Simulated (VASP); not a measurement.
**VO2: relaxation of shape and atoms at fixed volume with PBE**

Crystal: VO2.

```
V O
1.0
     4.64528    0.00000    0.00000
     0.00000    4.64528    0.00000
     0.00000    0.00000    2.79332
V O
2 4
Direct
  0.00000 0.00000 0.00000
  0.50000 0.50000 0.50000
  0.29855 0.29855 0.00000
  0.20145 0.79855 0.50000
  0.70145 0.70145 0.00000
  0.79855 0.20145 0.50000
```

```json
{
  "Program": "VASP 6.6.1",
  "Task": "relaxation of shape and atoms at fixed volume",
  "Functional": "PBE",
  "Potentials or basis": "VASP PAW PBE potentials, release 64 (V_sv, O)",
  "Cutoff": "600 eV",
  "k mesh": "6 × 6 × 10",
  "Occupations": "gaussian, width 0.05 eV",
  "Spin": "no spin polarisation",
  "Dipole correction": "no",
  "Further INCAR settings": "ALGO = Normal; EDIFF = 1e-07; IBRION = 2; EDIFFG = -0.01; NSW = 60; ISIF = 4"
}
```

```
Energy gained by relaxing : 0.1 meV/atom
Ionic steps               : 3
Pressure after relaxing   : -3.8 GPa
Band gap on the k mesh    : zero (bands 25 and 26 overlap by 1.34 eV)
```

Forces on the atoms (eV/Å):
```
V    0.000  0.000  0.000
V    0.000  0.000  0.000
O    0.002  0.002  0.000
O   -0.002  0.002  0.000
O   -0.002 -0.002  0.000
O    0.002 -0.002  0.000
```

Stress tensor (GPa, compression positive):
```
-3.85  0.00  0.00
 0.00 -3.85  0.00
 0.00  0.00 -3.64
```

Step by step:
```csv
step,energy change (eV),largest force (eV/Å),pressure (GPa),volume (Å³)
1,0.0000,0.0762,-4.08,60.28
2,-0.0007,0.0185,-3.85,60.28
3,-0.0007,0.0023,-3.78,60.28
```

Final structure:
```
V O
1.0
     4.64691    0.00000    0.00000
     0.00000    4.64691    0.00000
     0.00000    0.00000    2.79136
V O
2 4
Direct
  0.00000 0.00000 0.00000
  0.50000 0.50000 0.50000
  0.29925 0.29925 0.00000
  0.20075 0.79925 0.50000
  0.70075 0.70075 0.00000
  0.79925 0.20075 0.50000
```

Levels at points of the mesh, in eV from the Fermi level:
| k point | band 22 | band 23 | band 24 | band 25 | band 26 | band 27 | band 28 | band 29 |
| --- | --- | --- | --- | --- | --- | --- | --- | --- |
| (0.00, 0.00, 0.00) | -2.19 | -2.16 | -1.77 | -0.67 | -0.66 | 0.07 | 0.07 | 0.17 |
| (0.50, 0.00, 0.00) | -3.09 | -2.43 | -2.43 | -0.06 | -0.06 | 0.58 | 0.58 | 1.28 |
| (0.50, 0.50, 0.00) | -3.01 | -2.74 | -2.74 | -0.72 | -0.72 | 0.09 | 0.09 | 1.61 |
| (0.00, 0.00, 0.50) | -3.96 | -3.31 | -3.31 | 0.62 | 0.62 | 1.10 | 1.10 | 1.10 |
| (0.50, 0.00, 0.50) | -3.87 | -2.72 | -2.72 | -0.50 | -0.50 | 1.05 | 1.05 | 1.41 |
| (0.50, 0.50, 0.50) | -3.02 | -2.48 | -2.48 | 0.32 | 0.32 | 0.60 | 0.60 | 1.10 |

Wall time 3.5 min on 1 thread of Oxide Virtual Turin-like Processor (shared host), peak memory 0.22 GiB.

Caveat: the run has no spin polarisation; semilocal functionals often make such compounds metallic where correlation or magnetic order opens a gap, which also shifts bond lengths. With open d or f shells a metallic result of PBE can be an artefact of self-interaction; +U or a hybrid may open a gap.
